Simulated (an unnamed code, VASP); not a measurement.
# Two plane-wave programs on WSe2

INCAR

```
SYSTEM = WSe2
PREC     = Accurate       ! precision mode
ENCUT    = 520            ! plane-wave cutoff, eV
EDIFF    = 1E-6           ! SCF threshold, eV
ISMEAR   = 0              ! smearing method
SIGMA    = 0.05           ! smearing width, eV
LREAL    = .False.        ! projectors in reciprocal space
LASPH    = .True.         ! aspherical terms in the spheres
NELM     = 80             ! most SCF steps
ALGO     = Normal         ! electronic algorithm
ISIF     = 2              ! what is computed and relaxed
LWAVE    = .False.        ! write WAVECAR
LCHARG   = .True.         ! write CHGCAR
GGA      = PE             ! functional
LELF     = .True.         ! ELF
LVHAR    = .True.       
NBANDS   = 35             ! bands
```

File KPOINTS:

```
Automatic mesh
0
Gamma
  9 9 2
  0 0 0
```

Contents of POSCAR:

```
WSe2
1.0
   -3.3206937274      0.0000000000      0.0000000000
   -1.6603468637     -2.8758051261      0.0000000000
   -2.9054409768     -1.6774571301     15.2573262715
W Se
2 4
Direct
    0.3012518333      0.3012518333      0.0550000000
    0.3429351667      0.3429351667      0.5550000000
    0.0737532120      0.0737532120      0.4450199235
    0.1154365453      0.1154365453      0.9450199235
   -0.0545495453     -0.0545495453      0.6649800765
    0.5704337880      0.5704337880      0.1649800765
```

Input for the unnamed code:

```yaml
crystal:
  lattice:
    - [-3.3206937274, 0.0, 0.0]
    - [-1.6603468637, -2.8758051261, 0.0]
    - [-2.9054409768, -1.6774571301, 15.2573262715]
  atoms:
    - { symbol: W, position: [0.3012518333, 0.3012518333, 0.055] }
    - { symbol: W, position: [0.3429351667, 0.3429351667, 0.555] }
    - { symbol: Se, position: [0.073753212, 0.073753212, 0.4450199235] }
    - { symbol: Se, position: [0.1154365453, 0.1154365453, 0.9450199235] }
    - { symbol: Se, position: [-0.0545495453, -0.0545495453, 0.6649800765] }
    - { symbol: Se, position: [0.570433788, 0.570433788, 0.1649800765] }
basis:
  ecutwfc: 420
kpoints:
  mp_grid: { grid: [9, 9, 2] }
hamiltonian:
  xc: pbe
scf:
  occupations: { method: gaussian, width: 0.05 }
output:
  forces: true
  stress: true
  eigenvalues: true
```

Alike in both runs: task single point; functional PBE; k mesh 9 × 9 × 2; occupations gaussian, width 0.05 eV; no spin polarisation.

|  | VASP | unnamed code |
| --- | --- | --- |
| version | VASP 6.6.1 | unnamed code |
| potentials or method | VASP PAW PBE potentials, release 64 (W_sv, Se) | scalar-relativistic, plane waves, PAW |
| plane-wave cutoff (eV) | 520 | 420 |
| valence electrons in the cell | 52 | 92 |

The unnamed code gave:

* gap on the k mesh at the Fermi level (eV): none
* pressure (GPa): 3.7
* traceless stress, the component that is largest in VASP (GPa): -7.73
* rms of the force components (eV/Å): 1.678

Estimate VASP's values.

gap on the k mesh at the Fermi level (eV): none; pressure (GPa): 3.9; traceless stress, the component that is largest in VASP (GPa): -7.76; rms of the force components (eV/Å): 1.689.

Atom by atom the forces differ by 0.022 eV/Å (rms over components). A gap of «none» marks a metal or a gap that the smearing closes. VASP's potentials hold 52 valence electrons a cell and the unnamed code's 92, so a difference there can come from the potentials and not from the codes.

Spin-orbit coupling is off throughout.

Run times:

- unnamed code: 16 s of wall time on 2 threads of an Intel Xeon at 2.7 GHz, started by `dft run input.yaml --threads 2 --pin off --max-ram 5120MiB --backend cpu --events-out ev --progress --plain --runs-dir out`.

Each time is that of a single run on a host shared with other jobs, which can slow it. A run may also have computed things that aren't shown. The unnamed code was a development build.
